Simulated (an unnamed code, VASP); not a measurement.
**One calculation of ZrS, two programs**

POSCAR

```
ZrS
1.0
    0.0023080796      2.5902278765      2.5784757875
    2.5712696779      0.0047062676      2.5760775994
    2.6034255351      2.6199855458     -0.0274495897
Zr S
1 1
Direct
   -0.0346920541      0.0104428030     -0.0023085666
    0.5223744442      0.4693739948      0.4883330470
```

INCAR.step1

```
SYSTEM = ZrS
ALGO     = Normal         ! electronic algorithm
EDIFF    = 1E-4           ! SCF threshold, eV
ENCUT    = 520            ! plane-wave cutoff, eV
GGA      = PE             ! functional
ISMEAR   = 0              ! smearing method
LASPH    = .True.         ! aspherical terms in the spheres
LCHARG   = .False.        ! write CHGCAR
LREAL    = .False.        ! projectors in reciprocal space
LWAVE    = .True.         ! write WAVECAR
NBANDS   = 16             ! bands
NELM     = 80             ! most SCF steps
PREC     = Accurate       ! precision mode
SIGMA    = 0.1            ! smearing width, eV
```

The input INCAR.step2:

```
SYSTEM = ZrS
ALGO     = Normal         ! electronic algorithm
EDIFF    = 1E-6           ! SCF threshold, eV
ENCUT    = 520            ! plane-wave cutoff, eV
ISIF     = 2              ! what is computed and relaxed
ISMEAR   = 0              ! smearing method
ISTART   = 1            
LASPH    = .True.         ! aspherical terms in the spheres
LCHARG   = .False.        ! write CHGCAR
LMIXTAU  = .True.       
LREAL    = .False.        ! projectors in reciprocal space
LWAVE    = .False.        ! write WAVECAR
METAGGA  = R2SCAN         ! meta-GGA
NBANDS   = 16             ! bands
NELM     = 80             ! most SCF steps
PREC     = Accurate       ! precision mode
SIGMA    = 0.1            ! smearing width, eV
```

File KPOINTS:

```
k-points
0
Gamma
  1 1 1
  0 0 0
```

Input for the unnamed code:

```yaml
crystal:
  lattice:
    - [0.0023080796, 2.5902278765, 2.5784757875]
    - [2.5712696779, 0.0047062676, 2.5760775994]
    - [2.6034255351, 2.6199855458, -0.0274495897]
  atoms:
    - { symbol: Zr, position: [-0.0346920541, 0.010442803, -0.0023085666] }
    - { symbol: S, position: [0.5223744442, 0.4693739948, 0.488333047] }
basis:
  ecutwfc: 500
kpoints:
  mp_grid: { grid: [1, 1, 1] }
hamiltonian:
  xc: r2scan
scf:
  occupations: { method: gaussian, width: 0.1 }
output:
  forces: true
  stress: true
  eigenvalues: true
```

Change from the starting cell: kmesh displaced: [1, 1, 1] Gamma-centred.

Alike in both runs: task single point; functional r2SCAN; k mesh 1 × 1 × 1; occupations gaussian, width 0.1 eV; no spin polarisation.

```csv
,VASP,unnamed code
version,VASP 6.6.1,unnamed code
potentials or method,"VASP PAW PBE potentials, release 64 (Zr_sv, S), cutoff 520 eV","scalar-relativistic, plane waves, PAW"
valence electrons in the cell,18,18
```

|  | VASP | unnamed code | unnamed code less VASP |
| --- | --- | --- | --- |
| gap on the k mesh at the Fermi level (eV) | 0.30 | 0.30 | +0.007 |
| least direct gap on the mesh (eV) | 0.30 | 0.30 | +0.007 |
| rms of the force components (eV/Å) | 8.840 | 8.852 | +0.0120 |

VASP's potentials were made for PBE, not for r2SCAN. Atom by atom the forces differ by 0.013 eV/Å (rms over components).

The k mesh is coarse, so the values compare programs but aren't converged.

Time and hardware:

|  | unnamed code | VASP |
| --- | --- | --- |
| wall time | 2.2 s | not given |
| run on | 1 thread | 1 core |
| processor | Intel Xeon Platinum 8559C (Emerald Rapids) | Intel Xeon Platinum 8375C (Ice Lake) |
| launch command | `dft run input.yaml --threads 1 --pin off --max-ram 2560MiB --backend cpu --events-out ev --progress --plain --runs-dir out` | `mpirun -np 1 vasp_gam > vasp.out` |

Each run was timed once on a shared host, so it is rough. A run may also have computed things that aren't shown. The unnamed code was a development build. These times show the scale of the cost.
